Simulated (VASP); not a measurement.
# Pb (P6_3/mmc) in VASP: single point with PBE

Aim: the single point of Pb with PBE.

Everything below comes from runs of VASP 6.6.1. Logs are shortened: lines on timing, memory, paths and dates and some standing lists are left out, and cuts for length are marked.

**1. The cell of the first run**

The structure is hexagonal, space group P6_3/mmc (No. 194). Conventional cell: a = 3.480 Å, b = 3.480 Å, c = 5.590 Å, α = 90.00°, β = 90.00°, γ = 120.00°. Pb (site symmetry -6m2) has 12 Pb at 3.44 to 3.48 Å within 4.5 Å.

This isn't the form of Pb at room conditions, which is fcc.

**2. Single point, PBE**

INCAR reads:

```
SYSTEM = Pb
ALGO = Normal ; EDIFF = 1E-6
ENCUT = 500 ; GGA = PE
GGA_COMPAT = .FALSE. ; ISIF = 2
ISMEAR = 1 ; LASPH = .TRUE.
LCHARG = .TRUE. ; LELF = .TRUE.
LREAL = .FALSE. ; LVHAR = .TRUE.
LWAVE = .FALSE. ; NBANDS = 21
NELM = 120 ; PREC = Accurate
SIGMA = 0.05
```

KPOINTS reads:

```
k-points
0
G
  17 17 9
  0 0 0
```

POSCAR reads:

```
Pb
1.0
    3.4800000000      0.0000000000      0.0000000000
   -1.7400000000      3.0137684052      0.0000000000
    0.0000000000      0.0000000000      5.5900000000
Pb
2
Direct
    0.6666666667      0.3333333333      0.7500000000
    0.3333333333      0.6666666667      0.2500000000
```

Potentials or basis: VASP PAW PBE potentials, release 64 (Pb_d).

Launch:

```sh
$ cat potpaw_PBE.64/Pb_d/POTCAR > POTCAR
$ mpirun -np 1 vasp_std > vasp.out
```

OUTCAR:

```text
SYSTEM = Pb
   EDIFF = 1E-6
   ENCUT = 500
   GGA = PE
   ISIF = 2
   ISMEAR = 1
   LASPH = .TRUE.
   LREAL = .FALSE.
   NELM = 120
   PREC = Accurate

 ion  position               nearest neighbor table
   1  0.667  0.333  0.750-   2 3.44   2 3.44   2 3.44   2 3.44   2 3.44   2 3.44
   2  0.333  0.667  0.250-   1 3.44   1 3.44   1 3.44   1 3.44   1 3.44   1 3.44

  LATTYP: Found a hexagonal cell.
 ALAT       =     3.4800000000
 C/A-ratio  =     1.6063218391

  Lattice vectors:

 A1 = (   3.4800000000,   0.0000000000,   0.0000000000)
 A2 = (  -1.7400000000,   3.0137684052,   0.0000000000)
 A3 = (   0.0000000000,   0.0000000000,   5.5900000000)

Analysis of symmetry for initial positions (statically):
=====================================================================
 Subroutine PRICEL returns:
 Original cell was already a primitive cell.

 Routine SETGRP: Setting up the symmetry group for a
 hexagonal supercell.

 Subroutine GETGRP returns: Found 24 space group operations
 (whereof 12 operations were pure point group operations)
 out of a pool of 24 trial point group operations.

The static configuration has the point symmetry D_3d.
 The point group associated with its full space group is D_6h.

Analysis of symmetry for dynamics (positions and initial velocities):
=====================================================================
 Subroutine PRICEL returns:
 Original cell was already a primitive cell.

 Routine SETGRP: Setting up the symmetry group for a
 hexagonal supercell.

 Subroutine GETGRP returns: Found 24 space group operations
 (whereof 12 operations were pure point group operations)
 out of a pool of 24 trial point group operations.

The dynamic configuration has the point symmetry D_3d.
 The point group associated with its full space group is D_6h.

 Subroutine INISYM returns: Found 24 space group operations
 (whereof 12 operations are pure point group operations),
 and found     1 'primitive' translations

----------------------------------------------------------------------------------------

                                     Primitive cell

  volume of cell :      58.6274

  direct lattice vectors                    reciprocal lattice vectors
     3.480000000  0.000000000  0.000000000     0.287356322  0.165905250  0.000000000
    -1.740000000  3.013768405  0.000000000     0.000000000  0.331810500  0.000000000
     0.000000000  0.000000000  5.590000000     0.000000000  0.000000000  0.178890877

  length of vectors
     3.480000000  3.480000000  5.590000000     0.331810500  0.331810500  0.178890877

  position of ions in fractional coordinates (direct lattice)
     0.666666667  0.333333333  0.750000000
     0.333333333  0.666666667  0.250000000

  ion indices of the primitive-cell ions
   primitive index   ion index
                 1           1
                 2           2

----------------------------------------------------------------------------------------

 KPOINTS: k-points

Automatic generation of k-mesh.
 Grid dimensions read from file:
 generate k-points for:   17   17    9

 Generating k-lattice:

  Cartesian coordinates                     Fractional coordinates (reciprocal lattice)
     0.016903313  0.009759132  0.000000000     0.058823529 -0.000000000  0.000000000
     0.000000000  0.019518265  0.000000000     0.000000000  0.058823529  0.000000000
     0.000000000  0.000000000  0.019876764     0.000000000  0.000000000  0.111111111

  Length of vectors
     0.019518265  0.019518265  0.019876764

  Shift w.r.t. Gamma in fractional coordinates (k-lattice)
     0.000000000  0.000000000  0.000000000

 Subroutine IBZKPT returns following result:
 ===========================================

 Found    165 irreducible k-points:

 Following reciprocal coordinates:
            Coordinates               Weight
  0.000000  0.000000  0.000000      1.000000
  0.058824  0.000000  0.000000      6.000000
  0.117647  0.000000  0.000000      6.000000
  0.176471 -0.000000  0.000000      6.000000
  0.235294  0.000000  0.000000      6.000000
  0.294118  0.000000  0.000000      6.000000
[... 16 lines left out ...]
  0.411765  0.117647  0.000000     12.000000
  0.176471  0.176471  0.000000      6.000000
 [... further k-points ...]
   k-points           NKPTS =    165   k-points in BZ     NKDIM =    165   number of bands    NBANDS=     21
   number of dos      NEDOS =    301   number of ions     NIONS =      2
   total plane-waves  NPLWV =  32928
   dimension x,y,z NGX =    28 NGY =   28 NGZ =   42
   dimension x,y,z NGXF=    56 NGYF=   56 NGZF=   84
   ions per type =               2
   NGX,Y,Z   is equivalent  to a cutoff of  13.38, 13.38, 12.49 a.u.
   NGXF,Y,Z  is equivalent  to a cutoff of  26.75, 26.75, 24.98 a.u.
 SYSTEM =  Pb
   PREC   = accura    normal or accurate (medium, high low for compatibility)
   ISTART =      0    job   : 0-new  1-cont  2-samecut
   ICHARG =      2    charge: 1-file 2-atom 10-const
   ISPIN  =      1    spin polarized calculation?
   LNONCOLLINEAR =      F non collinear calculations
   LSORBIT =      F    spin-orbit coupling
   LASPH  =      T    aspherical Exc in radial PAW
   ENCUT  =  500.0 eV  36.75 Ry    6.06 a.u.   6.34  6.34 10.19*2*pi/ulx,y,z
   NELM   =    120;   NELMIN=  2; NELMDL= -5     # of ELM steps
   EDIFF  = 0.1E-05   stopping-criterion for ELM
   LREAL  =      F    real-space projection
   EDIFFG = 0.1E-04   stopping-criterion for IOM
   NSW    =      0    number of steps for IOM
   IBRION =     -1    ionic relax: 0-MD 1-quasi-New 2-CG
   NFREE  =      0    steps in history (QN), initial steepest desc. (CG)
   ISIF   =      2    stress and relaxation
   ISYM   =      2    0-nonsym 1-usesym 2-fastsym
   POTIM  = 0.5000    time-step for ionic-motion
   TEBEG  =    0.0;   TEEND  =   0.0 temperature during run
   PSTRESS=    0.0 pullay stress
   NELECT =      28.0000    total number of electrons
   NUPDOWN=      -1.0000    fix difference up-down
   EMIN   =  10.00;   EMAX   =-10.00  energy-range for DOS
   EFERMI =   0.00;   METHOD = LEGACY
   ISMEAR =     1;   SIGMA  =   0.05  broadening in eV -4-tet -1-fermi 0-gaus
   EFERMI_NEDOS =   21; number of points for ismear=-14 and -15
   IALGO  =     38    algorithm
   IMIX   =      4    mixing-type and parameters
     AMIX     =   0.40;   BMIX     =  1.00
     AMIX_MAG =   1.60;   BMIX_MAG =  1.00
  volume/ion in A,a.u.               =      29.31       197.82
  Fermi-wavevector in a.u.,A,eV,Ry     =   1.279658  2.418203 22.279870  1.637524
  Thomas-Fermi vector in A             =   2.412131
   LORBIT       =      0    0 simple, 1 ext, 2 COOP (PROOUT), +10 PAW based schemes
   GGA     = PE    functional components
   LHFCALC =     F    Hartree Fock is set to
   AEXX    =    0.0000 exact exchange contribution
   IVDW    =     0    specifies the selected vdW correction
   LEPSILON=     F    determine dielectric tensor
   LRPA    =     F    only Hartree local field effects (RPA)
 non-spin polarized calculation
 Methfessel and Paxton  Order N= 1 SIGMA  =   0.05
  energy-cutoff  :      500.00
  volume of cell :       58.63
 maximum number of plane-waves:      1511
 NGX is ok and might be reduce to    28

 number of electron      28.0000005 magnetization

 Free energy of the ion-electron system (eV)
  ---------------------------------------------------
  ext. energy  EPLUGINS =         0.00000000
  ---------------------------------------------------
  free energy    TOTEN  =        -7.03212829 eV

  energy without entropy =       -7.03192668  energy(sigma->0) =       -7.03206109

 E-fermi :   7.6909     XC(G=0): -10.3506

 val. band max:        7.6821192504   @ k =   0.2353   0.1176   0.3333
 cond. band min:       7.7054521420   @ k =   0.2353   0.0588   0.2222
 fundamental gap:      0.0233328916
 Fermi energy:         7.6908938882

 k-point     1 :       0.0000    0.0000    0.0000
  band No.  band energies     occupation
      1      -9.4772      2.00000
      2      -9.4292      2.00000
      3      -9.4129      2.00000
      4      -9.4129      2.00000
      5      -9.3879      2.00000
      6      -9.3879      2.00000
[... 13 lines left out ...]
     20      16.6983      0.00000
     21      19.1743      0.00000

 k-point     2 :       0.0588    0.0000    0.0000
  band No.  band energies     occupation
      1      -9.4739      2.00000
      2      -9.4359      2.00000
      3      -9.4042      2.00000
      4      -9.4028      2.00000
      5      -9.3864      2.00000
      6      -9.3796      2.00000
[... 13 lines left out ...]
     20      16.9896      0.00000
     21      18.8582      0.00000

 k-point     3 :       0.1176    0.0000    0.0000
  band No.  band energies     occupation
      1      -9.4760      2.00000
      2      -9.4369      2.00000
      3      -9.3906      2.00000
      4      -9.3793      2.00000
      5      -9.3725      2.00000
      6      -9.3652      2.00000
[... 13 lines left out ...]
     20      17.8179      0.00000
     21      18.2598      0.00000

 k-point     4 :       0.1765   -0.0000    0.0000
  band No.  band energies     occupation
      1      -9.4957      2.00000
      2      -9.4220      2.00000
      3      -9.3875      2.00000
      4      -9.3848      2.00000
      5      -9.3765      2.00000
      6      -9.3414      2.00000
[... 13 lines left out ...]
     20      17.7212      0.00000
     21      18.4397      0.00000

 k-point     5 :       0.2353    0.0000    0.0000
  band No.  band energies     occupation
      1      -9.5218      2.00000
      2      -9.4159      2.00000
      3      -9.4103      2.00000
      4      -9.3927      2.00000
      5      -9.3723      2.00000
      6      -9.2955      2.00000
[... 13 lines left out ...]
     20      17.1987      0.00000
     21      18.4758      0.00000
[... 382 lines left out ...]
     20      15.8008      0.00000
     21      19.8940      0.00000

 k-point    22 :       0.3529    0.1176    0.0000
  band No.  band energies     occupation
      1      -9.5502      2.00000
      2      -9.5017      2.00000
      3      -9.4188      2.00000
      4      -9.4139      2.00000
      5      -9.3091      2.00000
      6      -9.2948      2.00000
[... 13 lines left out ...]
     20      15.6137      0.00000
     21      19.8926      0.00000

 k-point    23 :       0.4118    0.1176    0.0000
  band No.  band energies     occupation
      1      -9.5585      2.00000
      2      -9.5133      2.00000
      3      -9.4207      2.00000
      4      -9.4142      2.00000
      5      -9.3034      2.00000
      6      -9.2956      2.00000
[... 13 lines left out ...]
     20      15.5196      0.00000
     21      19.8436      0.00000

 k-point    24 :       0.1765    0.1765    0.0000
  band No.  band energies     occupation
      1      -9.4676      2.00000
      2      -9.4638      2.00000
      3      -9.4510      2.00000
      4      -9.4042      2.00000
      5      -9.3337      2.00000
      6      -9.3047      2.00000
[... 13 lines left out ...]
     20      17.3532      0.00000
     21      18.0903      0.00000

 [... further k-points ...]

------------------------ aborting loop because EDIFF is reached ----------------------------------------

  FORCE on cell =-STRESS in cart. coord.  units (eV):
  Direction    XX          YY          ZZ          XY          YZ          ZX
  --------------------------------------------------------------------------------------
  -------------------------------------------------------------------------------------
  Total        1.2945951      1.2945951      1.7196730      0.0000000      0.0000000      0.0000000
  in kB       35.3788419     35.3788419     46.9954191      0.0000000      0.0000000      0.0000000
  external PRESSURE =      39.2510343 kB  Pullay stress =       0.0000000 kB

 VOLUME and BASIS-vectors are now :
 -----------------------------------------------------------------------------
  energy-cutoff  :      500.00
  volume of cell :       58.63
      direct lattice vectors                 reciprocal lattice vectors
     3.480000000  0.000000000  0.000000000     0.287356322  0.165905250  0.000000000
    -1.740000000  3.013768405  0.000000000     0.000000000  0.331810500  0.000000000
     0.000000000  0.000000000  5.590000000     0.000000000  0.000000000  0.178890877

 POSITION                                       TOTAL-FORCE (eV/Angst)
 -----------------------------------------------------------------------------------
      1.74000      1.00459      4.19250         0.000000      0.000000      0.000000
     -0.00000      2.00918      1.39750         0.000000     -0.000000      0.000000
 -----------------------------------------------------------------------------------
    total drift:                               -0.000000      0.000000      0.000000

  FREE ENERGIE OF THE ION-ELECTRON SYSTEM (eV)
  ---------------------------------------------------
  free  energy   TOTEN  =        -7.0321282900 eV

  energy  without entropy=       -7.0319266752  energy(sigma->0) =       -7.03206109
```

Wall time 2.2 min (1 thread of AMD EPYC 7R13 (Zen 3), shared host); peak memory 0.25 GiB.

Results:

| Quantity | Value |
| --- | --- |
| Free energy | -7.0321 eV |
| Pressure | 3.9 GPa |
| Band gap on the k mesh | zero (bands 14 and 15 overlap by 7.59 eV) |

Caveat: the cell stands under pressure; spin-orbit coupling is left out, which moves the levels of the heavy elements.

The gap in the log of VASP goes by the Fermi energy; the results here count the filled bands.